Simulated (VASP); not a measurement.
# LuTa2 (Fd-3m) in VASP: further runs

Runs on LuTa2. Level: PBEsol. Tasks: single point.

All numbers are computed with VASP 6.6.1; they aren't measurements. Logs are shortened: lines on timing, memory, paths and dates and some standing lists are left out, and cuts for length are marked.

## Step 1: The cell of the first run

Symmetry: Fd-3m, No. 227, cubic system. Conventional cell: a = 7.972 Å, b = 7.972 Å, c = 7.972 Å, α = 90.00°, β = 90.00°, γ = 90.00°. Within 4.3 Å of Lu (site symmetry -43m) lie 12 Ta at 3.31 Å and 4 Lu at 3.45 Å. Ta (site symmetry -3m) has 6 Ta at 2.82 Å and 6 Lu at 3.31 Å within 3.7 Å.

## Step 2: Single point, PBEsol

File INCAR:

```
SYSTEM = LuTa2
ALGO = Normal
EDIFF = 1E-6
ENCUT = 600
GGA = PS
GGA_COMPAT = .FALSE.
ISIF = 2
ISMEAR = -1
LASPH = .TRUE.
LCHARG = .TRUE.
LELF = .TRUE.
LREAL = .FALSE.
LVHAR = .TRUE.
LWAVE = .FALSE.
NBANDS = 56
NELM = 120
PREC = Accurate
SIGMA = 0.1
```

File KPOINTS:

```
k-points
0
G
  4 4 4
  0 0 0
```

File POSCAR:

```
LuTa2
1.0
    0.0000000000      3.9860300000      3.9860300000
    3.9860300000      0.0000000000      3.9860300000
    3.9860300000      3.9860300000      0.0000000000
Lu Ta
2 4
Direct
    0.0000000000      0.0000000000      0.0000000000
    0.2500000000      0.2500000000      0.2500000000
    0.6250000000      0.6250000000      0.6250000000
    0.1250000000      0.6250000000      0.6250000000
    0.6250000000      0.6250000000      0.1250000000
    0.6250000000      0.1250000000      0.6250000000
```

Potentials or basis: VASP PAW PBE potentials, release 64 (Lu, Ta_pv).

Command:

```
$ cat potpaw_PBE.64/Lu/POTCAR potpaw_PBE.64/Ta_pv/POTCAR > POTCAR
$ mpirun -np 1 vasp_std > vasp.out
```

OUTCAR:

```text
SYSTEM = LuTa2
   EDIFF = 1E-6
   ENCUT = 600
   GGA = PS
   ISIF = 2
   ISMEAR = -1
   LASPH = .TRUE.
   LREAL = .FALSE.
   NELM = 120
   PREC = Accurate

 ion  position               nearest neighbor table
   1  0.000  0.000  0.000-   3 3.31   5 3.31   6 3.31   3 3.31   4 3.31   5 3.31   3 3.31   4 3.31
                             6 3.31   4 3.31   5 3.31   6 3.31   2 3.45   2 3.45   2 3.45   2 3.45
   2  0.250  0.250  0.250-   4 3.31   5 3.31   6 3.31   3 3.31   4 3.31   6 3.31   3 3.31   4 3.31
                             5 3.31   3 3.31   5 3.31   6 3.31   1 3.45   1 3.45   1 3.45   1 3.45
   3  0.625  0.625  0.625-   4 2.82   5 2.82   6 2.82   5 2.82   6 2.82   4 2.82   1 3.31   2 3.31
                             1 3.31   2 3.31   1 3.31   2 3.31
   4  0.125  0.625  0.625-   3 2.82   5 2.82   6 2.82   3 2.82   5 2.82   6 2.82   2 3.31   1 3.31
                             1 3.31   2 3.31   2 3.31   1 3.31
   5  0.625  0.625  0.125-   3 2.82   3 2.82   4 2.82   6 2.82   6 2.82   4 2.82   1 3.31   2 3.31
                             1 3.31   2 3.31   1 3.31   2 3.31
   6  0.625  0.125  0.625-   3 2.82   5 2.82   3 2.82   4 2.82   5 2.82   4 2.82   2 3.31   1 3.31
                             2 3.31   2 3.31   1 3.31   1 3.31

  LATTYP: Found a face centered cubic cell.
 ALAT       =     7.9720600000

  Lattice vectors:

 A1 = (   0.0000000000,   3.9860300000,   3.9860300000)
 A2 = (   3.9860300000,   0.0000000000,   3.9860300000)
 A3 = (   3.9860300000,   3.9860300000,   0.0000000000)

Analysis of symmetry for initial positions (statically):
=====================================================================
 Subroutine PRICEL returns:
 Original cell was already a primitive cell.

 Routine SETGRP: Setting up the symmetry group for a
 face centered cubic supercell.

 Subroutine GETGRP returns: Found 48 space group operations
 (whereof 24 operations were pure point group operations)
 out of a pool of 48 trial point group operations.

The static configuration has the point symmetry T_d .
 The point group associated with its full space group is O_h .

Analysis of symmetry for dynamics (positions and initial velocities):
=====================================================================
 Subroutine PRICEL returns:
 Original cell was already a primitive cell.

 Routine SETGRP: Setting up the symmetry group for a
 face centered cubic supercell.

 Subroutine GETGRP returns: Found 48 space group operations
 (whereof 24 operations were pure point group operations)
 out of a pool of 48 trial point group operations.

The dynamic configuration has the point symmetry T_d .
 The point group associated with its full space group is O_h .

 Subroutine INISYM returns: Found 48 space group operations
 (whereof 24 operations are pure point group operations),
 and found     1 'primitive' translations

----------------------------------------------------------------------------------------

                                     Primitive cell

  volume of cell :     126.6636

  direct lattice vectors                    reciprocal lattice vectors
     0.000000000  3.986030000  3.986030000    -0.125438093  0.125438093  0.125438093
     3.986030000  0.000000000  3.986030000     0.125438093 -0.125438093  0.125438093
     3.986030000  3.986030000  0.000000000     0.125438093  0.125438093 -0.125438093

  length of vectors
     5.637097686  5.637097686  5.637097686     0.217265149  0.217265149  0.217265149

  position of ions in fractional coordinates (direct lattice)
     0.000000000  0.000000000  0.000000000
     0.250000000  0.250000000  0.250000000
     0.625000000  0.625000000  0.625000000
     0.125000000  0.625000000  0.625000000
     0.625000000  0.625000000  0.125000000
     0.625000000  0.125000000  0.625000000

  ion indices of the primitive-cell ions
   primitive index   ion index
                 1           1
                 2           2
                 3           3
                 4           4
                 5           5
                 6           6

----------------------------------------------------------------------------------------

 KPOINTS: k-points

Automatic generation of k-mesh.
 Grid dimensions read from file:
 generate k-points for:    4    4    4

 Generating k-lattice:

  Cartesian coordinates                     Fractional coordinates (reciprocal lattice)
    -0.031359523  0.031359523  0.031359523     0.250000000  0.000000000  0.000000000
     0.031359523 -0.031359523  0.031359523     0.000000000  0.250000000  0.000000000
     0.031359523  0.031359523 -0.031359523     0.000000000  0.000000000  0.250000000

  Length of vectors
     0.054316287  0.054316287  0.054316287

  Shift w.r.t. Gamma in fractional coordinates (k-lattice)
     0.000000000  0.000000000  0.000000000

 Subroutine IBZKPT returns following result:
 ===========================================

 Found      8 irreducible k-points:

 Following reciprocal coordinates:
            Coordinates               Weight
  0.000000  0.000000  0.000000      1.000000
  0.250000  0.000000  0.000000      8.000000
  0.500000  0.000000  0.000000      4.000000
  0.250000  0.250000  0.000000      6.000000
  0.500000  0.250000  0.000000     24.000000
 -0.250000  0.250000  0.000000     12.000000
  0.500000  0.500000  0.000000      3.000000
 -0.250000  0.500000  0.250000      6.000000
   k-points           NKPTS =      8   k-points in BZ     NKDIM =      8   number of bands    NBANDS=     56
   number of dos      NEDOS =    301   number of ions     NIONS =      6
   total plane-waves  NPLWV = 110592
   dimension x,y,z NGX =    48 NGY =   48 NGZ =   48
   dimension x,y,z NGXF=    96 NGYF=   96 NGZF=   96
   ions per type =               2   4
   NGX,Y,Z   is equivalent  to a cutoff of  14.16, 14.16, 14.16 a.u.
   NGXF,Y,Z  is equivalent  to a cutoff of  28.31, 28.31, 28.31 a.u.
 SYSTEM =  LuTa2
   PREC   = accura    normal or accurate (medium, high low for compatibility)
   ISTART =      0    job   : 0-new  1-cont  2-samecut
   ICHARG =      2    charge: 1-file 2-atom 10-const
   ISPIN  =      1    spin polarized calculation?
   LNONCOLLINEAR =      F non collinear calculations
   LSORBIT =      F    spin-orbit coupling
   LASPH  =      T    aspherical Exc in radial PAW
   ENCUT  =  600.0 eV  44.10 Ry    6.64 a.u.  11.26 11.26 11.26*2*pi/ulx,y,z
   NELM   =    120;   NELMIN=  2; NELMDL= -5     # of ELM steps
   EDIFF  = 0.1E-05   stopping-criterion for ELM
   LREAL  =      F    real-space projection
   EDIFFG = 0.1E-04   stopping-criterion for IOM
   NSW    =      0    number of steps for IOM
   IBRION =     -1    ionic relax: 0-MD 1-quasi-New 2-CG
   NFREE  =      0    steps in history (QN), initial steepest desc. (CG)
   ISIF   =      2    stress and relaxation
   ISYM   =      2    0-nonsym 1-usesym 2-fastsym
   POTIM  = 0.5000    time-step for ionic-motion
   TEBEG  =    0.0;   TEEND  =   0.0 temperature during run
   PSTRESS=    0.0 pullay stress
   NELECT =      94.0000    total number of electrons
   NUPDOWN=      -1.0000    fix difference up-down
   EMIN   =  10.00;   EMAX   =-10.00  energy-range for DOS
   EFERMI =   0.00;   METHOD = LEGACY
   ISMEAR =    -1;   SIGMA  =   0.10  broadening in eV -4-tet -1-fermi 0-gaus
   EFERMI_NEDOS =   21; number of points for ismear=-14 and -15
   IALGO  =     38    algorithm
   IMIX   =      4    mixing-type and parameters
     AMIX     =   0.40;   BMIX     =  1.00
     AMIX_MAG =   1.60;   BMIX_MAG =  1.00
  volume/ion in A,a.u.               =      21.11       142.46
  Fermi-wavevector in a.u.,A,eV,Ry     =   1.482178  2.800909 29.889961  2.196850
  Thomas-Fermi vector in A             =   2.595996
   LORBIT       =      0    0 simple, 1 ext, 2 COOP (PROOUT), +10 PAW based schemes
   GGA     = PS    functional components
   LHFCALC =     F    Hartree Fock is set to
   AEXX    =    0.0000 exact exchange contribution
   IVDW    =     0    specifies the selected vdW correction
   LEPSILON=     F    determine dielectric tensor
   LRPA    =     F    only Hartree local field effects (RPA)
 non-spin polarized calculation
  energy-cutoff  :      600.00
  volume of cell :      126.66
 maximum number of plane-waves:      4279
 NGX is ok and might be reduce to    48

 number of electron      94.0000014 magnetization

 Free energy of the ion-electron system (eV)
  ---------------------------------------------------
  ext. energy  EPLUGINS =         0.00000000
  ---------------------------------------------------
  free energy    TOTEN  =       -58.82540629 eV

  energy without entropy =      -58.38988632  energy(sigma->0) =      -58.60764631

 E-fermi :   3.8397     XC(G=0): -12.0389

 val. band max:        3.7979167617   @ k =   0.5000   0.2500   0.0000
 cond. band min:       3.8501575416   @ k =  -0.2500   0.2500   0.0000
 fundamental gap:      0.0522407799
 Fermi energy:         3.8396691694

 k-point     1 :       0.0000    0.0000    0.0000
  band No.  band energies     occupation
      1     -51.5307      2.00000
      2     -51.5105      2.00000
      3     -30.5726      2.00000
      4     -30.0162      2.00000
      5     -30.0162      2.00000
      6     -30.0162      2.00000
[... 48 lines left out ...]
     55       6.9138      0.00000
     56       7.4116      0.00000

 k-point     2 :       0.2500    0.0000    0.0000
  band No.  band energies     occupation
      1     -51.5286      2.00000
      2     -51.5126      2.00000
      3     -30.4569      2.00000
      4     -29.9680      2.00000
      5     -29.9677      2.00000
      6     -29.9677      2.00000
[... 48 lines left out ...]
     55       6.5693      0.00000
     56       7.2642      0.00000
[... 293 lines left out ...]
     55       7.4032      0.00000
     56       7.4033      0.00000

 k-point     8 :      -0.2500    0.5000    0.2500
  band No.  band energies     occupation
      1     -51.5206      2.00000
      2     -51.5206      2.00000
      3     -30.0516      2.00000
      4     -30.0516      2.00000
      5     -29.8520      2.00000
      6     -29.8520      2.00000
[... 48 lines left out ...]
     55       7.8413      0.00000
     56       7.8585      0.00000

------------------------ aborting loop because EDIFF is reached ----------------------------------------

  FORCE on cell =-STRESS in cart. coord.  units (eV):
  Direction    XX          YY          ZZ          XY          YZ          ZX
  --------------------------------------------------------------------------------------
  -------------------------------------------------------------------------------------
  Total       -0.5508645     -0.5508645     -0.5508645      0.0000000     -0.0000000     -0.0000000
  in kB       -6.9679290     -6.9679290     -6.9679290      0.0000000     -0.0000000     -0.0000000
  external PRESSURE =      -6.9679290 kB  Pullay stress =       0.0000000 kB

 VOLUME and BASIS-vectors are now :
 -----------------------------------------------------------------------------
  energy-cutoff  :      600.00
  volume of cell :      126.66
      direct lattice vectors                 reciprocal lattice vectors
     0.000000000  3.986030000  3.986030000    -0.125438093  0.125438093  0.125438093
     3.986030000  0.000000000  3.986030000     0.125438093 -0.125438093  0.125438093
     3.986030000  3.986030000  0.000000000     0.125438093  0.125438093 -0.125438093

 POSITION                                       TOTAL-FORCE (eV/Angst)
 -----------------------------------------------------------------------------------
      0.00000      0.00000      0.00000         0.000000      0.000000      0.000000
      1.99301      1.99301      1.99301        -0.000000     -0.000000     -0.000000
      4.98254      4.98254      4.98254         0.000000      0.000000      0.000000
      4.98254      2.98952      2.98952         0.000000      0.000000      0.000000
      2.98952      2.98952      4.98254         0.000000      0.000000      0.000000
      2.98952      4.98254      2.98952         0.000000      0.000000      0.000000
 -----------------------------------------------------------------------------------
    total drift:                               -0.000000      0.000000     -0.000000

  FREE ENERGIE OF THE ION-ELECTRON SYSTEM (eV)
  ---------------------------------------------------
  free  energy   TOTEN  =       -58.8254062939 eV

  energy  without entropy=      -58.3898863232  energy(sigma->0) =      -58.60764631
```

Wall time 64 s (1 thread of Intel Xeon (Emerald Rapids), shared host); peak memory 0.36 GiB.

What came out:

```
Free energy            : -58.8254 eV
Pressure               : -0.7 GPa
Band gap on the k mesh : zero (bands 47 and 48 overlap by 0.94 eV)
```

Caveat: the PAW data sets were made with another functional, which shifts forces and pressure a little; spin-orbit coupling is left out, which moves the levels of the heavy elements.

## Step 3: Single point, PBEsol

File INCAR:

```
ALGO = Normal
EDIFF = 1E-6
ENCUT = 600
GGA = PS
GGA_COMPAT = F
ISIF = 2
ISMEAR = -1
LASPH = T
LCHARG = F
LREAL = F
LWAVE = F
NBANDS = 56
NELM = 120
PREC = Accurate
SIGMA = 0.1
```

File KPOINTS:

```
k-points
0
Gamma
  4 4 4
```

POSCAR is that of step 2.

Potentials or basis: VASP PAW PBE potentials, release 64 (Lu, Ta_pv).

Command:

```
$ cat potpaw_PBE.64/Lu/POTCAR potpaw_PBE.64/Ta_pv/POTCAR > POTCAR
$ mpirun -np 1 vasp_std > vasp.out
```

Run time: 60 s. Hardware: 1 thread of Intel Xeon (Emerald Rapids), shared host; peak memory 0.35 GiB.

Results (log left out):

```
Free energy            : -58.8254 eV
Pressure               : -0.7 GPa
Band gap on the k mesh : zero (bands 47 and 48 overlap by 0.94 eV)
```

Levels at points of the mesh, in eV from the Fermi level:
```
           k point  band 44  band 45  band 46  band 47  band 48  band 49
(0.00, 0.00, 0.00)    -1.00     0.42     0.42     0.78     0.78     0.78
(0.50, 0.00, 0.00)    -0.31    -0.31    -0.20    -0.20    -0.16    -0.05
(0.50, 0.50, 0.00)    -1.29    -0.19    -0.19    -0.16    -0.16    -0.07
```

Caveat: the PAW data sets were made with another functional, which shifts forces and pressure a little; spin-orbit coupling is left out, which moves the levels of the heavy elements.

The gap in the log of VASP goes by the Fermi energy; the results here count the filled bands.